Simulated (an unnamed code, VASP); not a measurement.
**SnSe2 in VASP and in the unnamed code**

The input INCAR:

```
  ALGO = Normal
  DIPOL = 0.5 0.5 0.500
  EDIFF = 1E-6
  ENCUT = 400
  GGA = PS
  GGA_COMPAT = F
  IDIPOL = 3
  ISIF = 2
  ISMEAR = 0
  LASPH = T
  LCHARG = F
  LDIPOL = T
  LREAL = F
  LWAVE = F
  NBANDS = 20
  NELM = 120
  NELMDL = -8
  PREC = Accurate
  SIGMA = 0.03
```

Contents of KPOINTS:

```
k-points
0
Gamma
  12 12 1
```

The input POSCAR:

```
SnSe2
1.0
    3.7772749892      0.0000000000      0.0000000000
   -1.8886374946      3.2712160978      0.0000000000
    0.0000000000      0.0000000000     19.1830808165
Se Sn
2 1
Direct
    0.3333333333      0.6666666667      0.4170341603
    0.6666666667      0.3333333333      0.5829658397
    0.0000000000      0.0000000000      0.5000000000
```

Input for the unnamed code:

```yaml
crystal:
  lattice:
    - [3.7772749892, 0.0, 0.0]
    - [-1.8886374946, 3.2712160978, 0.0]
    - [0.0, 0.0, 19.1830808165]
  atoms:
    - { symbol: Se, position: [0.3333333333, 0.6666666667, 0.4170341603] }
    - { symbol: Sn, position: [0.0, 0.0, 0.5] }
    - { symbol: Se, position: [0.6666666667, 0.3333333333, 0.5829658397] }
basis:
  ecutwfc: 420
kpoints:
  mp_grid: { grid: [12, 12, 1] }
hamiltonian:
  xc: pbesol
  pseudopotentials: { kind: paw, paw: { folder: soft_1 } }
scf:
  occupations: { method: gaussian, width: 0.03 }
  n_extra_bands: 7
  max_iter: 160
output:
  forces: true
  eigenvalues: true
  write_density: true
  write_potential: true
  elf: true
  volumetric_format: npy
efield:
  axis: 3
  dipole_correction: true
```

Alike in both runs: task single point; functional PBEsol; k mesh 12 × 12 × 1; occupations gaussian, width 0.03 eV; no spin polarisation.

```csv
,VASP,unnamed code
version,VASP 6.6.1,unnamed code
potentials or method,"VASP PAW PBE potentials, release 64 (Se, Sn_d)","scalar-relativistic, plane waves, PAW"
plane-wave cutoff (eV),400,420
valence electrons in the cell,26,46
```

VASP gave:

```
gap on the k mesh at the Fermi level (eV) : 0.73
least direct gap on the mesh (eV)         : 1.10
rms of the force components (eV/Å)        : 0.027
```

Task: Which values does the unnamed code return?

Result: gap on the k mesh at the Fermi level (eV): 0.73; least direct gap on the mesh (eV): 1.11; rms of the force components (eV/Å): 0.016.

VASP's potentials were made for PBE, not for PBEsol, and the unnamed code warns of the same on its side. With one functional, cell and mesh, what is left measures potentials, basis and numerics. VASP's potentials hold 26 valence electrons a cell and the unnamed code's 46, so a difference there can come from the potentials and not from the codes.

Run times:

- unnamed code: 4.7 s of wall time on 4 threads of an Arm Neoverse V2, started by `dft run input.yaml --threads 4 --pin off --max-ram 12288MiB --backend cpu --events-out ev --progress --plain --runs-dir out`.

Each run was timed once on a host shared with other jobs, which can slow it. A time includes anything else that the run computed. The unnamed code was a development build.
